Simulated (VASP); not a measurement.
# NaS6 (Fm-3m) in VASP: single point with PBE

Aim: the single point of NaS6 with PBE.

Everything below comes from runs of VASP 6.6.1. Logs are shortened: lines on timing, memory, paths and dates and some standing lists are left out, and cuts for length are marked.

### Step 1. The cell of the first run

It takes space group Fm-3m (No. 225, cubic). The conventional cell has a = 8.841 Å, b = 8.841 Å, c = 8.841 Å, α = 90.00°, β = 90.00°, γ = 90.00°. Na (site symmetry m-3m) has 12 S at 3.13 Å within 4.1 Å. Within 4.1 Å of S (site symmetry mmm) lie 2 Na at 3.13 Å and 8 S at 3.13 Å.

The cell was generated, and may not be a known phase.

### Step 2. Single point, PBE

Input file INCAR:

```
PREC     = Accurate       # precision mode
ENCUT    = 500            # plane-wave cutoff, eV
EDIFF    = 1E-6           # SCF threshold, eV
ISMEAR   = 0              # smearing method
SIGMA    = 0.1            # smearing width, eV
LREAL    = F              # projectors in reciprocal space
LASPH    = T              # aspherical terms in the spheres
NELM     = 120            # most SCF steps
ALGO     = Normal         # electronic algorithm
ISIF     = 2              # what is computed and relaxed
LWAVE    = F              # write WAVECAR
LCHARG   = F              # write CHGCAR
GGA      = PE             # functional
NBANDS   = 30             # bands
GGA_COMPAT= F
```

Input file KPOINTS:

```
regular mesh
0
Gamma
  4 4 4
```

Input file POSCAR:

```
NaS6
1.0
    0.0000000000      4.4205828600      4.4205828600
    4.4205828600      0.0000000000      4.4205828600
    4.4205828600      4.4205828600      0.0000000000
Na S
1 6
Direct
    0.5000000000      0.5000000000      0.5000000000
    0.5000000000      0.0000000000      0.0000000000
    0.0000000000      0.5000000000      0.5000000000
    0.0000000000      0.5000000000      0.0000000000
    0.5000000000      0.0000000000      0.5000000000
    0.0000000000      0.0000000000      0.5000000000
    0.5000000000      0.5000000000      0.0000000000
```

Potentials or basis: VASP PAW PBE potentials, release 64 (Na_pv, S).

On the command line:

```
cat potpaw_PBE.64/Na_pv/POTCAR potpaw_PBE.64/S/POTCAR > POTCAR
mpirun -np 1 vasp_std > vasp.out
```

OUTCAR:

```text
PREC = Accurate
   ENCUT = 500
   EDIFF = 1E-6
   ISMEAR = 0
   LREAL = F
   LASPH = T
   NELM = 120
   ISIF = 2
   GGA = PE

 ion  position               nearest neighbor table
   1  0.500  0.500  0.500-
   2  0.500  0.000  0.000-
   3  0.000  0.500  0.500-
   4  0.000  0.500  0.000-
   5  0.500  0.000  0.500-
   6  0.000  0.000  0.500-
   7  0.500  0.500  0.000-

  LATTYP: Found a face centered cubic cell.
 ALAT       =     8.8411657200

  Lattice vectors:

 A1 = (   0.0000000000,   4.4205828600,   4.4205828600)
 A2 = (   4.4205828600,   0.0000000000,   4.4205828600)
 A3 = (   4.4205828600,   4.4205828600,   0.0000000000)

Analysis of symmetry for initial positions (statically):
=====================================================================
 Subroutine PRICEL returns:
 Original cell was already a primitive cell.

 Routine SETGRP: Setting up the symmetry group for a
 face centered cubic supercell.

 Subroutine GETGRP returns: Found 48 space group operations
 (whereof 48 operations were pure point group operations)
 out of a pool of 48 trial point group operations.

The static configuration has the point symmetry O_h .

Analysis of symmetry for dynamics (positions and initial velocities):
=====================================================================
 Subroutine PRICEL returns:
 Original cell was already a primitive cell.

 Routine SETGRP: Setting up the symmetry group for a
 face centered cubic supercell.

 Subroutine GETGRP returns: Found 48 space group operations
 (whereof 48 operations were pure point group operations)
 out of a pool of 48 trial point group operations.

The dynamic configuration has the point symmetry O_h .

 Subroutine INISYM returns: Found 48 space group operations
 (whereof 48 operations are pure point group operations),
 and found     1 'primitive' translations

----------------------------------------------------------------------------------------

                                     Primitive cell

  volume of cell :     172.7701

  direct lattice vectors                    reciprocal lattice vectors
     0.000000000  4.420582860  4.420582860    -0.113107257  0.113107257  0.113107257
     4.420582860  0.000000000  4.420582860     0.113107257 -0.113107257  0.113107257
     4.420582860  4.420582860  0.000000000     0.113107257  0.113107257 -0.113107257

  length of vectors
     6.251648234  6.251648234  6.251648234     0.195907515  0.195907515  0.195907515

  position of ions in fractional coordinates (direct lattice)
     0.500000000  0.500000000  0.500000000
     0.500000000  0.000000000  0.000000000
     0.000000000  0.500000000  0.500000000
     0.000000000  0.500000000  0.000000000
     0.500000000  0.000000000  0.500000000
     0.000000000  0.000000000  0.500000000
     0.500000000  0.500000000  0.000000000

  ion indices of the primitive-cell ions
   primitive index   ion index
                 1           1
                 2           2
                 3           3
                 4           4
                 5           5
                 6           6
                 7           7

----------------------------------------------------------------------------------------

 KPOINTS: regular mesh

Automatic generation of k-mesh.
 Grid dimensions read from file:
 generate k-points for:    4    4    4

 Generating k-lattice:

  Cartesian coordinates                     Fractional coordinates (reciprocal lattice)
    -0.028276814  0.028276814  0.028276814     0.250000000  0.000000000  0.000000000
     0.028276814 -0.028276814  0.028276814     0.000000000  0.250000000  0.000000000
     0.028276814  0.028276814 -0.028276814     0.000000000  0.000000000  0.250000000

  Length of vectors
     0.048976879  0.048976879  0.048976879

  Shift w.r.t. Gamma in fractional coordinates (k-lattice)
     0.000000000  0.000000000  0.000000000

 Subroutine IBZKPT returns following result:
 ===========================================

 Found      8 irreducible k-points:

 Following reciprocal coordinates:
            Coordinates               Weight
  0.000000  0.000000  0.000000      1.000000
  0.250000  0.000000  0.000000      8.000000
  0.500000  0.000000  0.000000      4.000000
  0.250000  0.250000  0.000000      6.000000
  0.500000  0.250000  0.000000     24.000000
 -0.250000  0.250000  0.000000     12.000000
  0.500000  0.500000  0.000000      3.000000
 -0.250000  0.500000  0.250000      6.000000
   k-points           NKPTS =      8   k-points in BZ     NKDIM =      8   number of bands    NBANDS=     30
   number of dos      NEDOS =    301   number of ions     NIONS =      7
   total plane-waves  NPLWV = 110592
   dimension x,y,z NGX =    48 NGY =   48 NGZ =   48
   dimension x,y,z NGXF=    96 NGYF=   96 NGZF=   96
   ions per type =               1   6
   NGX,Y,Z   is equivalent  to a cutoff of  12.76, 12.76, 12.76 a.u.
   NGXF,Y,Z  is equivalent  to a cutoff of  25.53, 25.53, 25.53 a.u.
 SYSTEM =  unknown system
   PREC   = accura    normal or accurate (medium, high low for compatibility)
   ISTART =      0    job   : 0-new  1-cont  2-samecut
   ICHARG =      2    charge: 1-file 2-atom 10-const
   ISPIN  =      1    spin polarized calculation?
   LNONCOLLINEAR =      F non collinear calculations
   LSORBIT =      F    spin-orbit coupling
   LASPH  =      T    aspherical Exc in radial PAW
   ENCUT  =  500.0 eV  36.75 Ry    6.06 a.u.  11.40 11.40 11.40*2*pi/ulx,y,z
   NELM   =    120;   NELMIN=  2; NELMDL= -5     # of ELM steps
   EDIFF  = 0.1E-05   stopping-criterion for ELM
   LREAL  =      F    real-space projection
   EDIFFG = 0.1E-04   stopping-criterion for IOM
   NSW    =      0    number of steps for IOM
   IBRION =     -1    ionic relax: 0-MD 1-quasi-New 2-CG
   NFREE  =      0    steps in history (QN), initial steepest desc. (CG)
   ISIF   =      2    stress and relaxation
   ISYM   =      2    0-nonsym 1-usesym 2-fastsym
   POTIM  = 0.5000    time-step for ionic-motion
   TEBEG  =    0.0;   TEEND  =   0.0 temperature during run
   PSTRESS=    0.0 pullay stress
   NELECT =      43.0000    total number of electrons
   NUPDOWN=      -1.0000    fix difference up-down
   EMIN   =  10.00;   EMAX   =-10.00  energy-range for DOS
   EFERMI =   0.00;   METHOD = LEGACY
   ISMEAR =     0;   SIGMA  =   0.10  broadening in eV -4-tet -1-fermi 0-gaus
   EFERMI_NEDOS =   21; number of points for ismear=-14 and -15
   IALGO  =     38    algorithm
   IMIX   =      4    mixing-type and parameters
     AMIX     =   0.40;   BMIX     =  1.00
     AMIX_MAG =   1.60;   BMIX_MAG =  1.00
  volume/ion in A,a.u.               =      24.68       166.56
  Fermi-wavevector in a.u.,A,eV,Ry     =   1.029773  1.945989 14.428056  1.060432
  Thomas-Fermi vector in A             =   2.163837
   LORBIT       =      0    0 simple, 1 ext, 2 COOP (PROOUT), +10 PAW based schemes
   GGA     = PE    functional components
   LHFCALC =     F    Hartree Fock is set to
   AEXX    =    0.0000 exact exchange contribution
   IVDW    =     0    specifies the selected vdW correction
   LEPSILON=     F    determine dielectric tensor
   LRPA    =     F    only Hartree local field effects (RPA)
 non-spin polarized calculation
 Gauss-broadening in eV      SIGMA  =   0.10
  energy-cutoff  :      500.00
  volume of cell :      172.77
 maximum number of plane-waves:      4398
 NGX is ok and might be reduce to    48

 number of electron      43.0000001 magnetization

 Free energy of the ion-electron system (eV)
  ---------------------------------------------------
  ext. energy  EPLUGINS =         0.00000000
  ---------------------------------------------------
  free energy    TOTEN  =       -19.70681903 eV

  energy without entropy =      -19.67586218  energy(sigma->0) =      -19.69134060

 E-fermi :   1.8990     XC(G=0):  -8.6809

 val. band max:        1.8407660439   @ k =   0.2500   0.2500   0.0000
 cond. band min:       1.9120923568   @ k =   0.2500   0.2500   0.0000
 fundamental gap:      0.0713263129
 Fermi energy:         1.8989966311

 k-point     1 :       0.0000    0.0000    0.0000
  band No.  band energies     occupation
      1     -21.0054      2.00000
      2     -21.0054      2.00000
      3     -21.0054      2.00000
      4     -11.4923      2.00000
      5      -9.7272      2.00000
      6      -9.7272      2.00000
[... 22 lines left out ...]
     29       6.8385      0.00000
     30       9.3444      0.00000

 k-point     2 :       0.2500    0.0000    0.0000
  band No.  band energies     occupation
      1     -21.0057      2.00000
      2     -21.0055      2.00000
      3     -21.0055      2.00000
      4     -11.2905      2.00000
      5     -10.0685      2.00000
      6      -9.6282      2.00000
[... 22 lines left out ...]
     29       7.5093      0.00000
     30       9.8116      0.00000

 k-point     3 :       0.5000    0.0000    0.0000
  band No.  band energies     occupation
      1     -21.0060      2.00000
      2     -21.0055      2.00000
      3     -21.0055      2.00000
      4     -10.7507      2.00000
      5     -10.7357      2.00000
      6      -9.3578      2.00000
[... 22 lines left out ...]
     29       8.7561      0.00000
     30       8.8846      0.00000

 k-point     4 :       0.2500    0.2500    0.0000
  band No.  band energies     occupation
      1     -21.0057      2.00000
      2     -21.0055      2.00000
      3     -21.0055      2.00000
      4     -11.2295      2.00000
      5      -9.8166      2.00000
      6      -9.7800      2.00000
[... 22 lines left out ...]
     29       7.7229      0.00000
     30       9.5649      0.00000

 k-point     5 :       0.5000    0.2500    0.0000
  band No.  band energies     occupation
      1     -21.0059      2.00000
      2     -21.0057      2.00000
      3     -21.0056      2.00000
      4     -10.8258      2.00000
      5     -10.3894      2.00000
      6      -9.6989      2.00000
[... 22 lines left out ...]
     29       9.0085      0.00000
     30       9.4661      0.00000

 k-point     6 :      -0.2500    0.2500    0.0000
  band No.  band energies     occupation
      1     -21.0058      2.00000
      2     -21.0057      2.00000
      3     -21.0055      2.00000
      4     -10.9773      2.00000
      5     -10.3075      2.00000
      6      -9.8378      2.00000
[... 22 lines left out ...]
     29       8.5207      0.00000
     30       9.9226      0.00000

 k-point     7 :       0.5000    0.5000    0.0000
  band No.  band energies     occupation
      1     -21.0060      2.00000
      2     -21.0057      2.00000
      3     -21.0057      2.00000
      4     -10.7645      2.00000
      5      -9.9535      2.00000
      6      -9.9004      2.00000
[... 22 lines left out ...]
     29       8.8517      0.00000
     30       9.9201      0.00000

 k-point     8 :      -0.2500    0.5000    0.2500
  band No.  band energies     occupation
      1     -21.0058      2.00000
      2     -21.0058      2.00000
      3     -21.0057      2.00000
      4     -10.5162      2.00000
      5     -10.5162      2.00000
      6      -9.9006      2.00000
[... 22 lines left out ...]
     29       9.2923      0.00000
     30       9.2923      0.00000

------------------------ aborting loop because EDIFF is reached ----------------------------------------

  FORCE on cell =-STRESS in cart. coord.  units (eV):
  Direction    XX          YY          ZZ          XY          YZ          ZX
  --------------------------------------------------------------------------------------
  -------------------------------------------------------------------------------------
  Total      -10.4409999    -10.4409999    -10.4409999      0.0000000     -0.0000000      0.0000000
  in kB      -96.8242346    -96.8242346    -96.8242346      0.0000000     -0.0000000      0.0000000
  external PRESSURE =     -96.8242346 kB  Pullay stress =       0.0000000 kB

 VOLUME and BASIS-vectors are now :
 -----------------------------------------------------------------------------
  energy-cutoff  :      500.00
  volume of cell :      172.77
      direct lattice vectors                 reciprocal lattice vectors
     0.000000000  4.420582860  4.420582860    -0.113107257  0.113107257  0.113107257
     4.420582860  0.000000000  4.420582860     0.113107257 -0.113107257  0.113107257
     4.420582860  4.420582860  0.000000000     0.113107257  0.113107257 -0.113107257

 POSITION                                       TOTAL-FORCE (eV/Angst)
 -----------------------------------------------------------------------------------
      4.42058      4.42058      4.42058         0.000000     -0.000000      0.000000
      0.00000      2.21029      2.21029         0.000000     -0.000000      0.000000
      4.42058      2.21029      2.21029         0.000000      0.000000     -0.000000
      2.21029      0.00000      2.21029         0.000000     -0.000000     -0.000000
      2.21029      4.42058      2.21029         0.000000      0.000000     -0.000000
      2.21029      2.21029      0.00000        -0.000000     -0.000000      0.000000
      2.21029      2.21029      4.42058        -0.000000      0.000000      0.000000
 -----------------------------------------------------------------------------------
    total drift:                                0.000000      0.000000      0.000000

  FREE ENERGIE OF THE ION-ELECTRON SYSTEM (eV)
  ---------------------------------------------------
  free  energy   TOTEN  =       -19.7068190303 eV

  energy  without entropy=      -19.6758621787  energy(sigma->0) =      -19.69134060
```

It took 64 s on 1 thread of Intel Xeon (Emerald Rapids), shared host; peak memory 0.31 GiB.

Results:

| Quantity | Value |
| --- | --- |
| Free energy | -19.7068 eV |
| Pressure | -9.7 GPa |
| Band gap on the k mesh | zero (an odd number of electrons rules out a gap without spin polarisation) |

Caveat: the cell stands under tension; an odd number of electrons without spin polarisation forces a metal; a magnetic or distorted state may lie lower.

The gap in the log of VASP goes by the Fermi energy; the results here count the filled bands.